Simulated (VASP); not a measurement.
# Be3Cd2O3 (P-62m) in VASP: single point with PBE

Aim: the single point of Be3Cd2O3 with PBE.

All numbers are computed with VASP 6.6.1; they aren't measurements. Logs are shortened: lines on timing, memory, paths and dates and some standing lists are left out, and cuts for length are marked.

**1. The cell of the first run**

It takes space group P-62m (No. 189, hexagonal). Conventional cell: a = 4.708 Å, b = 4.708 Å, c = 6.958 Å, α = 90.00°, β = 90.00°, γ = 120.00°. Be (site symmetry m2m) has 3 O at 1.57 Å within 2.1 Å. Within 3.6 Å of Cd (site symmetry -6) lie 3 Cd at 2.72 Å. Within 2.1 Å of O (site symmetry m2m) lie 3 Be at 1.57 Å.

**2. Single point, PBE**

INCAR

```
PREC = Accurate
ENCUT = 700
EDIFF = 1E-6
ISMEAR = 0
SIGMA = 0.2
LREAL = False
LASPH = True
NELM = 120
ALGO = Normal
ISIF = 2
LWAVE = False
LCHARG = False
GGA = PE
NBANDS = 42
GGA_COMPAT = False
```

KPOINTS

```
regular mesh
0
Gamma
  4 4 4
```

POSCAR

```
Be3Cd2O3
1.0
    4.7084735763      0.0000000000      0.0000000000
   -2.3542367882      4.0776577301      0.0000000000
    0.0000000000      0.0000000000      6.9578251835
Be Cd O
3 2 3
Direct
    0.3328274191      0.0000000000      0.0000000000
    0.0000000000      0.3328274191      0.0000000000
    0.6671725809      0.6671725809      0.0000000000
    0.6666666667      0.3333333333      0.5000000000
    0.3333333333      0.6666666667      0.5000000000
    0.3336927131      0.3336927131      0.0000000000
    0.6663072869      0.0000000000      0.0000000000
    0.0000000000      0.6663072869      0.0000000000
```

Potentials or basis: VASP PAW PBE potentials, release 64 (Be, Cd_sv_GW, O).

The run is started by

```bash
cat potpaw_PBE.64/Be/POTCAR potpaw_PBE.64/Cd_sv_GW/POTCAR potpaw_PBE.64/O/POTCAR > POTCAR
mpirun -np 1 vasp_std > vasp.out
```

OUTCAR:

```text
PREC = Accurate
   ENCUT = 700
   EDIFF = 1E-6
   ISMEAR = 0
   LREAL = False
   LASPH = True
   NELM = 120
   ISIF = 2
   GGA = PE

 ion  position               nearest neighbor table
   1  0.333  0.000  0.000-   8 1.57   6 1.57   7 1.57
   2  0.000  0.333  0.000-   7 1.57   6 1.57   8 1.57
   3  0.667  0.667  0.000-   8 1.57   7 1.57   6 1.57
   4  0.667  0.333  0.500-
   5  0.333  0.667  0.500-
   6  0.334  0.334  0.000-   2 1.57   1 1.57   3 1.57
   7  0.666  0.000  0.000-   2 1.57   3 1.57   1 1.57
   8  0.000  0.666  0.000-   1 1.57   3 1.57   2 1.57

  LATTYP: Found a hexagonal cell.
 ALAT       =     4.7084735763
 C/A-ratio  =     1.4777241649

  Lattice vectors:

 A1 = (   4.7084735763,   0.0000000000,   0.0000000000)
 A2 = (  -2.3542367882,   4.0776577301,   0.0000000000)
 A3 = (   0.0000000000,   0.0000000000,   6.9578251835)

Analysis of symmetry for initial positions (statically):
=====================================================================
 Subroutine PRICEL returns:
 Original cell was already a primitive cell.

 Routine SETGRP: Setting up the symmetry group for a
 hexagonal supercell.

 Subroutine GETGRP returns: Found 12 space group operations
 (whereof 12 operations were pure point group operations)
 out of a pool of 24 trial point group operations.

The static configuration has the point symmetry D_3h.

Analysis of symmetry for dynamics (positions and initial velocities):
=====================================================================
 Subroutine PRICEL returns:
 Original cell was already a primitive cell.

 Routine SETGRP: Setting up the symmetry group for a
 hexagonal supercell.

 Subroutine GETGRP returns: Found 12 space group operations
 (whereof 12 operations were pure point group operations)
 out of a pool of 24 trial point group operations.

The dynamic configuration has the point symmetry D_3h.

 Subroutine INISYM returns: Found 12 space group operations
 (whereof 12 operations are pure point group operations),
 and found     1 'primitive' translations

----------------------------------------------------------------------------------------

                                     Primitive cell

  volume of cell :     133.5871

  direct lattice vectors                    reciprocal lattice vectors
     4.708473576  0.000000000  0.000000000     0.212383054  0.122619414  0.000000000
    -2.354236788  4.077657730  0.000000000     0.000000000  0.245238827  0.000000000
     0.000000000  0.000000000  6.957825183     0.000000000  0.000000000  0.143723071

  length of vectors
     4.708473576  4.708473576  6.957825183     0.245238827  0.245238827  0.143723071

  position of ions in fractional coordinates (direct lattice)
     0.332827419  0.000000000  0.000000000
     0.000000000  0.332827419  0.000000000
     0.667172581  0.667172581  0.000000000
     0.666666667  0.333333333  0.500000000
     0.333333333  0.666666667  0.500000000
     0.333692713  0.333692713  0.000000000
     0.666307287  0.000000000  0.000000000
     0.000000000  0.666307287  0.000000000

  ion indices of the primitive-cell ions
   primitive index   ion index
                 1           1
                 2           2
                 3           3
                 4           4
                 5           5
                 6           6
                 7           7
                 8           8

----------------------------------------------------------------------------------------

 KPOINTS: regular mesh

Automatic generation of k-mesh.
 Grid dimensions read from file:
 generate k-points for:    4    4    4

 Generating k-lattice:

  Cartesian coordinates                     Fractional coordinates (reciprocal lattice)
     0.053095764  0.030654853  0.000000000     0.250000000  0.000000000  0.000000000
     0.000000000  0.061309707  0.000000000     0.000000000  0.250000000  0.000000000
     0.000000000  0.000000000  0.035930768     0.000000000  0.000000000  0.250000000

  Length of vectors
     0.061309707  0.061309707  0.035930768

  Shift w.r.t. Gamma in fractional coordinates (k-lattice)
     0.000000000  0.000000000  0.000000000

 Subroutine IBZKPT returns following result:
 ===========================================

 Found     12 irreducible k-points:

 Following reciprocal coordinates:
            Coordinates               Weight
  0.000000  0.000000  0.000000      1.000000
  0.250000  0.000000  0.000000      6.000000
  0.500000  0.000000  0.000000      3.000000
  0.250000  0.250000  0.000000      6.000000
  0.000000  0.000000  0.250000      2.000000
  0.250000  0.000000  0.250000     12.000000
  0.500000  0.000000  0.250000      6.000000
  0.250000  0.250000  0.250000     12.000000
  0.000000  0.000000  0.500000      1.000000
  0.250000  0.000000  0.500000      6.000000
  0.500000  0.000000  0.500000      3.000000
  0.250000  0.250000  0.500000      6.000000
   k-points           NKPTS =     12   k-points in BZ     NKDIM =     12   number of bands    NBANDS=     42
   number of dos      NEDOS =    301   number of ions     NIONS =      8
   total plane-waves  NPLWV = 105840
   dimension x,y,z NGX =    42 NGY =   42 NGZ =   60
   dimension x,y,z NGXF=    84 NGYF=   84 NGZF=  120
   ions per type =               3   2   3
   NGX,Y,Z   is equivalent  to a cutoff of  14.83, 14.83, 14.34 a.u.
   NGXF,Y,Z  is equivalent  to a cutoff of  29.66, 29.66, 28.67 a.u.
 SYSTEM =  unknown system
   PREC   = accura    normal or accurate (medium, high low for compatibility)
   ISTART =      0    job   : 0-new  1-cont  2-samecut
   ICHARG =      2    charge: 1-file 2-atom 10-const
   ISPIN  =      1    spin polarized calculation?
   LNONCOLLINEAR =      F non collinear calculations
   LSORBIT =      F    spin-orbit coupling
   LASPH  =      T    aspherical Exc in radial PAW
   ENCUT  =  700.0 eV  51.45 Ry    7.17 a.u.  10.16 10.16 15.01*2*pi/ulx,y,z
   NELM   =    120;   NELMIN=  2; NELMDL= -5     # of ELM steps
   EDIFF  = 0.1E-05   stopping-criterion for ELM
   LREAL  =      F    real-space projection
[... 7 lines left out ...]
   TEBEG  =    0.0;   TEEND  =   0.0 temperature during run
   PSTRESS=    0.0 pullay stress
   NELECT =      64.0000    total number of electrons
   NUPDOWN=      -1.0000    fix difference up-down
   EMIN   =  10.00;   EMAX   =-10.00  energy-range for DOS
   EFERMI =   0.00;   METHOD = LEGACY
   ISMEAR =     0;   SIGMA  =   0.20  broadening in eV -4-tet -1-fermi 0-gaus
   EFERMI_NEDOS =   21; number of points for ismear=-14 and -15
   IALGO  =     38    algorithm
   IMIX   =      4    mixing-type and parameters
     AMIX     =   0.40;   BMIX     =  1.00
     AMIX_MAG =   1.60;   BMIX_MAG =  1.00
  volume/ion in A,a.u.               =      16.70       112.69
  Fermi-wavevector in a.u.,A,eV,Ry     =   1.280993  2.420725 22.326378  1.640943
  Thomas-Fermi vector in A             =   2.413388
   LORBIT       =      0    0 simple, 1 ext, 2 COOP (PROOUT), +10 PAW based schemes
   GGA     = PE    functional components
   LHFCALC =     F    Hartree Fock is set to
   AEXX    =    0.0000 exact exchange contribution
   IVDW    =     0    specifies the selected vdW correction
   LEPSILON=     F    determine dielectric tensor
   LRPA    =     F    only Hartree local field effects (RPA)
 non-spin polarized calculation
 Gauss-broadening in eV      SIGMA  =   0.20
  energy-cutoff  :      700.00
  volume of cell :      133.59
 maximum number of plane-waves:      5646
 NGX is ok and might be reduce to    42

 number of electron      64.0000021 magnetization

 Free energy of the ion-electron system (eV)
  ---------------------------------------------------
  ext. energy  EPLUGINS =         0.00000000
  ---------------------------------------------------
  free energy    TOTEN  =       -42.31439833 eV

  energy without entropy =      -42.22946147  energy(sigma->0) =      -42.27192990

 E-fermi :   2.9753     XC(G=0):  -8.6922

 val. band max:        2.9414678674   @ k =   0.2500   0.2500   0.0000
 cond. band min:       3.0126623380   @ k =   0.2500   0.2500   0.2500
 fundamental gap:      0.0711944707
 Fermi energy:         2.9752758026

 k-point     1 :       0.0000    0.0000    0.0000
  band No.  band energies     occupation
      1     -99.9504      2.00000
      2     -99.9379      2.00000
      3     -61.0169      2.00000
      4     -61.0117      2.00000
      5     -61.0117      2.00000
      6     -61.0030      2.00000
[... 34 lines left out ...]
     41       9.6170      0.00000
     42      10.1830      0.00000

 k-point     2 :       0.2500    0.0000    0.0000
  band No.  band energies     occupation
      1     -99.9488      2.00000
      2     -99.9395      2.00000
      3     -61.0151      2.00000
      4     -61.0141      2.00000
      5     -61.0048      2.00000
      6     -61.0033      2.00000
[... 34 lines left out ...]
     41      11.0725      0.00000
     42      11.2657      0.00000

 k-point     3 :       0.5000    0.0000    0.0000
  band No.  band energies     occupation
      1     -99.9462      2.00000
      2     -99.9421      2.00000
      3     -61.0163      2.00000
      4     -61.0123      2.00000
      5     -61.0076      2.00000
      6     -60.9912      2.00000
[... 34 lines left out ...]
     41      10.8854      0.00000
     42      10.9651      0.00000

 k-point     4 :       0.2500    0.2500    0.0000
  band No.  band energies     occupation
      1     -99.9462      2.00000
      2     -99.9421      2.00000
      3     -61.0176      2.00000
      4     -61.0123      2.00000
      5     -61.0076      2.00000
      6     -60.9878      2.00000
[... 304 lines left out ...]
     41      10.6106      0.00000
     42      10.7192      0.00000

 k-point    11 :       0.5000    0.0000    0.5000
  band No.  band energies     occupation
      1     -99.9462      2.00000
      2     -99.9421      2.00000
      3     -61.0163      2.00000
      4     -61.0123      2.00000
      5     -61.0076      2.00000
      6     -60.9912      2.00000
[... 34 lines left out ...]
     41       9.9068      0.00000
     42      11.4754      0.00000

 k-point    12 :       0.2500    0.2500    0.5000
  band No.  band energies     occupation
      1     -99.9462      2.00000
      2     -99.9421      2.00000
      3     -61.0176      2.00000
      4     -61.0123      2.00000
      5     -61.0076      2.00000
      6     -60.9878      2.00000
[... 34 lines left out ...]
     41      10.9143      0.00000
     42      11.0514      0.00000

------------------------ aborting loop because EDIFF is reached ----------------------------------------

  FORCE on cell =-STRESS in cart. coord.  units (eV):
  Direction    XX          YY          ZZ          XY          YZ          ZX
  --------------------------------------------------------------------------------------
  -------------------------------------------------------------------------------------
  Total       -0.0528373     -0.0528373      0.2453523      0.0000000      0.0000000      0.0000000
  in kB       -0.6337047     -0.6337047      2.9426343      0.0000000      0.0000000      0.0000000
  external PRESSURE =       0.5584083 kB  Pullay stress =       0.0000000 kB

 VOLUME and BASIS-vectors are now :
 -----------------------------------------------------------------------------
  energy-cutoff  :      700.00
  volume of cell :      133.59
      direct lattice vectors                 reciprocal lattice vectors
     4.708473576  0.000000000  0.000000000     0.212383054  0.122619414  0.000000000
    -2.354236788  4.077657730  0.000000000     0.000000000  0.245238827  0.000000000
     0.000000000  0.000000000  6.957825183     0.000000000  0.000000000  0.143723071

 POSITION                                       TOTAL-FORCE (eV/Angst)
 -----------------------------------------------------------------------------------
      1.56711      0.00000      0.00000         0.001083      0.000000     -0.000000
     -0.78355      1.35716      0.00000        -0.000541      0.000938     -0.000000
      1.57068      2.72050      0.00000        -0.000541     -0.000938      0.000000
      2.35424      1.35922      3.47891         0.000000      0.000000     -0.000000
     -0.00000      2.71844      3.47891         0.000000      0.000000     -0.000000
      0.78559      1.36068      0.00000        -0.001797     -0.003112      0.000000
      3.13729      0.00000      0.00000         0.003594      0.000000      0.000000
     -1.56865      2.71697      0.00000        -0.001797      0.003112      0.000000
 -----------------------------------------------------------------------------------
    total drift:                                0.000002      0.000003      0.000000

  FREE ENERGIE OF THE ION-ELECTRON SYSTEM (eV)
  ---------------------------------------------------
  free  energy   TOTEN  =       -42.3143983339 eV

  energy  without entropy=      -42.2294614743  energy(sigma->0) =      -42.27192990
```

Run time: 2.4 min. Hardware: 1 thread of AMD EPYC 7R13 (Zen 3), shared host; peak memory 0.34 GiB.

What came out:

```
Free energy            : -42.3144 eV
Pressure               : 0.1 GPa
Largest force          : 0.004 eV/Å
Band gap on the k mesh : zero (bands 32 and 33 overlap by 0.83 eV)
```

Forces on the atoms (eV/Å):
```
Be   0.001  0.000  0.000
Be  -0.001  0.001  0.000
Be  -0.001 -0.001  0.000
Cd   0.000  0.000  0.000
Cd   0.000  0.000  0.000
O   -0.002 -0.003  0.000
O    0.004  0.000  0.000
O   -0.002  0.003  0.000
```

Caveat: the k points lie up to 0.39 Å⁻¹ apart, too coarse for converged energies and pressures of a metal.

The gap in the log of VASP goes by the Fermi energy; the results here count the filled bands.